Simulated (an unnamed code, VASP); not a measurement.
# TiH in VASP and in the unnamed code

File INCAR:

```
  PREC = Accurate
  ENCUT = 520
  EDIFF = 1E-6
  ISMEAR = 0
  SIGMA = 0.15
  LREAL = F
  LASPH = T
  NELM = 100
  ALGO = Normal
  ISIF = 2
  LWAVE = F
  LCHARG = F
  NBANDS = 14
```

KPOINTS

```
Automatic mesh
0
Gamma
  18 18 18
```

Contents of POSCAR:

```
TiH
1.0
    0.0000000000      2.0516219871      2.0516219871
    2.1952355262      0.0000000000      2.0516219871
    2.1952355262      2.0516219871      0.0000000000
Ti H
1 1
Direct
    0.0000000000      0.0000000000      0.0000000000
    0.5000000000      0.5000000000      0.5000000000
```

Input for the unnamed code:

```yaml
crystal:
  lattice:
    - [0.0, 2.0516219871, 2.0516219871]
    - [2.1952355262, 0.0, 2.0516219871]
    - [2.1952355262, 2.0516219871, 0.0]
  atoms:
    - { symbol: Ti, position: [0.0, 0.0, 0.0] }
    - { symbol: H, position: [0.5, 0.5, 0.5] }
basis:
  ecutwfc: 520.0
kpoints:
  mp_grid: { grid: [18, 18, 18] }
hamiltonian:
  xc: lda
scf:
  occupations: { method: gaussian, width: 0.15 }
output:
  forces: true
  stress: true
  eigenvalues: true
```

Change from the starting cell: mode 4 frozen in at +0.000 Å, normal strain along x +0.0700.

Alike in both runs: task single point; functional LDA; k mesh 18 × 18 × 18; occupations gaussian, width 0.15 eV; no spin polarisation.

|  | VASP | unnamed code |
| --- | --- | --- |
| version | VASP 6.6.1 | unnamed code |
| potentials or method | VASP PAW LDA potentials, release 64 (Ti_sv, H) | scalar-relativistic, plane waves, PAW |
| plane-wave cutoff (eV) | 520 | 520 |
| valence electrons in the cell | 13 | 13 |

|  | VASP | unnamed code | unnamed code less VASP |
| --- | --- | --- | --- |
| gap on the k mesh at the Fermi level (eV) | none | none | - |
| pressure (GPa) | -9.4 | -9.5 | -0.13 |
| traceless stress, the component that is largest in VASP (GPa) | 0.42 | 0.44 | +0.018 |

LDA's correlation is that of Perdew and Zunger in VASP and of Perdew and Wang (1992) in the unnamed code. A gap of «none» marks a metal or a gap that the smearing closes.

Run times:

- unnamed code: 4.3 s of wall time on 1 thread of an AMD EPYC 9R45 (Zen 5), started by `dft run input.yaml --threads 1 --pin off --max-ram 2048MiB --backend cpu --events-out ev --progress --plain --runs-dir out`.

Each run was timed once on a shared host, so it is rough. A run may also have computed things that aren't shown. The unnamed code was a development build.
